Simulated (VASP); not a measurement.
# TmI4 (I4/m) in VASP: a series of runs

Runs on TmI4. Level: PBE. Tasks: single point.

Everything below comes from runs of VASP 6.6.1. Logs are shortened: lines on timing, memory, paths and dates and some standing lists are left out, and cuts for length are marked.

## (1) The cell of the first run

Symmetry: I4/m, No. 87, tetragonal system. The conventional cell has a = 10.767 Å, b = 10.767 Å, c = 3.721 Å, α = 90.00°, β = 90.00°, γ = 90.00°. Within 4.1 Å of Tm (site symmetry 4/m) lie 8 I at 3.15 Å and 2 Tm at 3.72 Å. Within 4.1 Å of I (site symmetry m) lie 2 Tm at 3.15 Å and 4 I at 3.59 to 3.72 Å.

The cell was generated, and may not be a known phase.

## (2) Single point, PBE

Input file INCAR:

```
SYSTEM = TmI4
PREC     = Accurate       ! precision mode
ENCUT    = 500            ! plane-wave cutoff, eV
EDIFF    = 1E-6           ! SCF threshold, eV
ISMEAR   = 0              ! smearing method
SIGMA    = 0.2            ! smearing width, eV
LREAL    = .False.        ! projectors in reciprocal space
LASPH    = .True.         ! aspherical terms in the spheres
NELM     = 200            ! most SCF steps
ALGO     = Normal         ! electronic algorithm
ISIF     = 2              ! what is computed and relaxed
LWAVE    = .False.        ! write WAVECAR
LCHARG   = .False.        ! write CHGCAR
GGA      = PE             ! functional
NBANDS   = 26             ! bands
GGA_COMPAT= .False.      
LMAXMIX  = 6              ! l up to which the mixer works
```

Input file KPOINTS:

```
regular mesh
0
Gamma
  4 4 4
  0 0 0
```

Input file POSCAR:

```
TmI4
1.0
   -5.3833085049      5.3833085049      1.8604787720
    5.3833085049     -5.3833085049      1.8604787720
    5.3833085049      5.3833085049     -1.8604787720
Tm I
1 4
Direct
    0.0000000000      0.0000000000      0.0000000000
    0.2692351148      0.4518219690      0.7210570838
    0.7307648852      0.5481780310      0.2789429162
    0.4518219690      0.7307648852      0.1825868542
    0.5481780310      0.2692351148      0.8174131458
```

Potentials or basis: VASP PAW PBE potentials, release 64 (Tm_3, I), 4f in core.

Run with:

```
cat potpaw_PBE.64/Tm_3/POTCAR potpaw_PBE.64/I/POTCAR > POTCAR
mpirun -np 1 vasp_std > vasp.out
```

OUTCAR:

```text
SYSTEM = TmI4
   PREC = Accurate
   ENCUT = 500
   EDIFF = 1E-6
   ISMEAR = 0
   LREAL = .False.
   LASPH = .True.
   NELM = 200
   ISIF = 2
   GGA = PE

 ion  position               nearest neighbor table
   1  0.000  0.000  0.000-   5 3.15   4 3.15   5 3.15   4 3.15   3 3.15   3 3.15   2 3.15   2 3.15

   2  0.269  0.452  0.721-   1 3.15   1 3.15
   3  0.731  0.548  0.279-   1 3.15   1 3.15
   4  0.452  0.731  0.183-   1 3.15   1 3.15
   5  0.548  0.269  0.817-   1 3.15   1 3.15

  LATTYP: Found a body centered tetragonal cell.
 ALAT       =    10.7666170098
 C/A-ratio  =     0.3456013658

  Lattice vectors:

 A1 = (  -5.3833085049,   5.3833085049,   1.8604787720)
 A2 = (   5.3833085049,  -5.3833085049,   1.8604787720)
 A3 = (   5.3833085049,   5.3833085049,  -1.8604787720)

Analysis of symmetry for initial positions (statically):
=====================================================================
 Subroutine PRICEL returns:
 Original cell was already a primitive cell.

 Routine SETGRP: Setting up the symmetry group for a
 body centered tetragonal supercell.

 Subroutine GETGRP returns: Found  8 space group operations
 (whereof  8 operations were pure point group operations)
 out of a pool of 16 trial point group operations.

The static configuration has the point symmetry C_4h.

Analysis of symmetry for dynamics (positions and initial velocities):
=====================================================================
 Subroutine PRICEL returns:
 Original cell was already a primitive cell.

 Routine SETGRP: Setting up the symmetry group for a
 body centered tetragonal supercell.

 Subroutine GETGRP returns: Found  8 space group operations
 (whereof  8 operations were pure point group operations)
 out of a pool of 16 trial point group operations.

The dynamic configuration has the point symmetry C_4h.

 Subroutine INISYM returns: Found  8 space group operations
 (whereof  8 operations are pure point group operations),
 and found     1 'primitive' translations

----------------------------------------------------------------------------------------

                                     Primitive cell

  volume of cell :     215.6668

  direct lattice vectors                    reciprocal lattice vectors
    -5.383308505  5.383308505  1.860478772     0.000000000  0.092879685  0.268748027
     5.383308505 -5.383308505  1.860478772     0.092879685  0.000000000  0.268748027
     5.383308505  5.383308505 -1.860478772     0.092879685  0.092879685  0.000000000

[... 80 lines left out ...]
   EDIFFG = 0.1E-04   stopping-criterion for IOM
   NSW    =      0    number of steps for IOM
   IBRION =     -1    ionic relax: 0-MD 1-quasi-New 2-CG
   NFREE  =      0    steps in history (QN), initial steepest desc. (CG)
   ISIF   =      2    stress and relaxation
   ISYM   =      2    0-nonsym 1-usesym 2-fastsym
   POTIM  = 0.5000    time-step for ionic-motion
   TEBEG  =    0.0;   TEEND  =   0.0 temperature during run
   PSTRESS=    0.0 pullay stress
   NELECT =      37.0000    total number of electrons
   NUPDOWN=      -1.0000    fix difference up-down
   EMIN   =  10.00;   EMAX   =-10.00  energy-range for DOS
   EFERMI =   0.00;   METHOD = LEGACY
   ISMEAR =     0;   SIGMA  =   0.20  broadening in eV -4-tet -1-fermi 0-gaus
   EFERMI_NEDOS =   21; number of points for ismear=-14 and -15
   IALGO  =     38    algorithm
   IMIX   =      4    mixing-type and parameters
     AMIX     =   0.40;   BMIX     =  1.00
     AMIX_MAG =   1.60;   BMIX_MAG =  1.00
  volume/ion in A,a.u.               =      43.13       291.08
  Fermi-wavevector in a.u.,A,eV,Ry     =   0.909664  1.719016 11.258665  0.827489
  Thomas-Fermi vector in A             =   2.033735
   LORBIT       =      0    0 simple, 1 ext, 2 COOP (PROOUT), +10 PAW based schemes
   GGA     = PE    functional components
   LHFCALC =     F    Hartree Fock is set to
   AEXX    =    0.0000 exact exchange contribution
   IVDW    =     0    specifies the selected vdW correction
   LEPSILON=     F    determine dielectric tensor
   LRPA    =     F    only Hartree local field effects (RPA)
 non-spin polarized calculation
 Gauss-broadening in eV      SIGMA  =   0.20
  energy-cutoff  :      500.00
  volume of cell :      215.67
 maximum number of plane-waves:      5500
 NGX is ok and might be reduce to    60
   NGX = 29   NGY = 29   NGZ = 29

 number of electron      36.9999999 magnetization

 Free energy of the ion-electron system (eV)
  ---------------------------------------------------
  ext. energy  EPLUGINS =         0.00000000
  ---------------------------------------------------
  free energy    TOTEN  =       -14.80122176 eV

  energy without entropy =      -14.73825380  energy(sigma->0) =      -14.76973778

 E-fermi :   1.9039     XC(G=0):  -7.8043

 val. band max:        1.7819530890   @ k =   0.5000   0.2500   0.0000
 cond. band min:       1.9797331139   @ k =  -0.2500  -0.2500   0.2500
 fundamental gap:      0.1977800248
 Fermi energy:         1.9039404558

 k-point     1 :       0.0000    0.0000    0.0000
  band No.  band energies     occupation
      1     -23.7107      2.00000
      2     -23.7107      2.00000
      3     -23.6546      2.00000
      4     -10.6719      2.00000
      5     -10.0323      2.00000
      6     -10.0323      2.00000
[... 395 lines left out ...]
     25       6.6973      0.00000
     26       8.3744      0.00000

------------------------ aborting loop because EDIFF is reached ----------------------------------------

  FORCE on cell =-STRESS in cart. coord.  units (eV):
  Direction    XX          YY          ZZ          XY          YZ          ZX
  --------------------------------------------------------------------------------------
  -------------------------------------------------------------------------------------
  Total        0.8598088      0.8598088      1.0994178      0.0000000      0.0000000     -0.0000000
  in kB        6.3874754      6.3874754      8.1675178      0.0000000      0.0000000     -0.0000000
  external PRESSURE =       6.9808229 kB  Pullay stress =       0.0000000 kB

 VOLUME and BASIS-vectors are now :
 -----------------------------------------------------------------------------
  energy-cutoff  :      500.00
  volume of cell :      215.67
      direct lattice vectors                 reciprocal lattice vectors
    -5.383308505  5.383308505  1.860478772     0.000000000  0.092879685  0.268748027
     5.383308505 -5.383308505  1.860478772     0.092879685  0.000000000  0.268748027
     5.383308505  5.383308505 -1.860478772     0.092879685  0.092879685  0.000000000

 POSITION                                       TOTAL-FORCE (eV/Angst)
 -----------------------------------------------------------------------------------
      0.00000      0.00000      0.00000         0.000000      0.000000      0.000000
      4.86459      2.89875      0.00000        -0.015585     -0.087138     -0.000000
      0.51871      2.48456      1.86048         0.015585      0.087138      0.000000
      2.48456     -0.51871      1.86048         0.087138     -0.015585      0.000000
      2.89875      5.90202     -0.00000        -0.087138      0.015585     -0.000000
 -----------------------------------------------------------------------------------
    total drift:                               -0.000000     -0.000000      0.000000

  FREE ENERGIE OF THE ION-ELECTRON SYSTEM (eV)
  ---------------------------------------------------
  free  energy   TOTEN  =       -14.8012217642 eV

  energy  without entropy=      -14.7382538038  energy(sigma->0) =      -14.76973778
```

stdout:

```text
POSCAR found type information on POSCAR TmI
 POSCAR found :  2 types and       5 ions
 scaLAPACK will be used
 LDA part: xc-table for (Slater+PW92), standard interpolation
 POSCAR, INCAR and KPOINTS ok, starting setup
 FFT: planning ... GRIDC
 FFT: planning ... GRID_SOFT
 FFT: planning ... GRID
 WAVECAR not read
 entering main loop
```

Run time: 1.9 min. Hardware: 1 thread of Intel Xeon Platinum 8488C (Sapphire Rapids), shared host; peak memory 0.48 GiB.

What came out:

* Free energy: -14.8012 eV
* Pressure: 0.7 GPa
* Largest force: 0.089 eV/Å
* Band gap on the k mesh: zero (an odd number of electrons rules out a gap without spin polarisation)

Forces on the atoms (eV/Å):
```
Tm   0.000  0.000  0.000
I   -0.016 -0.087  0.000
I    0.016  0.087  0.000
I    0.087 -0.016  0.000
I   -0.087  0.016  0.000
```

Levels at points of the mesh, in eV from the Fermi level:
```csv
k point,band 14,band 15,band 16,band 17,band 18,band 19,band 20,band 21,band 22,band 23
"(0.00, 0.00, 0.00)",-0.55,-0.47,-0.47,-0.41,-0.24,0.24,1.25,3.28,3.90,4.35
"(0.50, 0.00, 0.00)",-2.67,-2.09,-0.64,-0.61,-0.46,0.08,2.35,3.56,3.80,4.65
"(0.50, 0.50, 0.00)",-0.59,-0.54,-0.47,-0.33,-0.33,0.29,1.28,3.36,4.30,4.32
"(0.50, 0.50, 0.50)",-1.50,-0.52,-0.51,-0.51,-0.42,0.34,1.29,3.51,4.13,4.36
```

Caveat: the k points lie up to 0.45 Å⁻¹ apart, too coarse for converged energies and pressures of a metal; spin-orbit coupling is left out, which moves the levels of the heavy elements; this functional lacks dispersion, which binds layers or chains, so the pressure and a relaxed spacing across them are unreliable; the 4f electrons are frozen in the core, so they carry no moment and show no levels; an odd number of electrons without spin polarisation forces a metal; a magnetic or distorted state may lie lower; the run has no spin polarisation.

## (3) Single point, PBE

Input file INCAR:

```
ALGO = Normal ; EDIFF = 1E-6
ENCUT = 500 ; GGA = PE
GGA_COMPAT = F ; ISIF = 2
ISMEAR = 0 ; LASPH = T
LCHARG = T ; LELF = T
LMAXMIX = 6 ; LREAL = F
LVHAR = T ; LWAVE = F
NBANDS = 26 ; NELM = 200
PREC = Accurate ; SIGMA = 0.1
```

Input file KPOINTS:

```
k-points
0
Gamma
  6 6 6
```

Input file POSCAR:

```
TmI4
1.0
   -5.3833085049      5.3833085049      1.8604787720
    5.3833085049     -5.3833085049      1.8604787720
    5.3833085049      5.3833085049     -1.8604787720
Tm I
1 4
Direct
    0.0000000000      0.0000000000      0.0000000000
    0.7307648852      0.4518219690      0.1825868542
    0.2692351148      0.5481780310      0.8174131458
    0.5481780310      0.7307648852      0.2789429162
    0.4518219690      0.2692351148      0.7210570838
```

Potentials or basis: VASP PAW PBE potentials, release 64 (Tm_3, I), 4f in core.

Run with:

```
cat potpaw_PBE.64/Tm_3/POTCAR potpaw_PBE.64/I/POTCAR > POTCAR
mpirun -np 1 vasp_std > vasp.out
```

Wall time 3.9 min (1 thread of AMD EPYC 9R45 (Zen 5), shared host); peak memory 0.54 GiB.

Results (log left out):

```
Free energy            : -14.7743 eV
Pressure               : 0.7 GPa
Largest force          : 0.012 eV/Å
Band gap on the k mesh : zero (an odd number of electrons rules out a gap without spin polarisation)
```

Forces in eV/Å, atoms in the order of the input:
```
Tm   0.000  0.000  0.000
I    0.006  0.010  0.000
I   -0.006 -0.010  0.000
I    0.010 -0.006  0.000
I   -0.010  0.006  0.000
```

Stress tensor (GPa, compression positive):
```
0.36 0.00 0.00
0.00 0.36 0.00
0.00 0.00 1.36
```

Levels at points of the mesh, in eV from the Fermi level:
| k point | band 16 | band 17 | band 18 | band 19 | band 20 | band 21 |
| --- | --- | --- | --- | --- | --- | --- |
| (0.00, 0.00, 0.00) | -0.42 | -0.37 | -0.15 | 0.33 | 1.33 | 3.37 |
| (0.50, 0.00, 0.00) | -0.59 | -0.56 | -0.39 | 0.12 | 2.44 | 3.65 |
| (0.50, 0.50, 0.00) | -0.38 | -0.29 | -0.24 | 0.39 | 1.36 | 3.44 |
| (0.50, 0.50, 0.50) | -0.41 | -0.41 | -0.33 | 0.44 | 1.38 | 3.59 |

Caveat: spin-orbit coupling is left out, which moves the levels of the heavy elements; this functional lacks dispersion, which binds layers or chains, so the pressure and a relaxed spacing across them are unreliable; the 4f electrons are frozen in the core, so they carry no moment and show no levels; an odd number of electrons without spin polarisation forces a metal; a magnetic or distorted state may lie lower; the run has no spin polarisation. Spin polarisation is off, so any magnetic state and its effect on volume and gap are missing.

The gap in the log of VASP goes by the Fermi energy; the results here count the filled bands.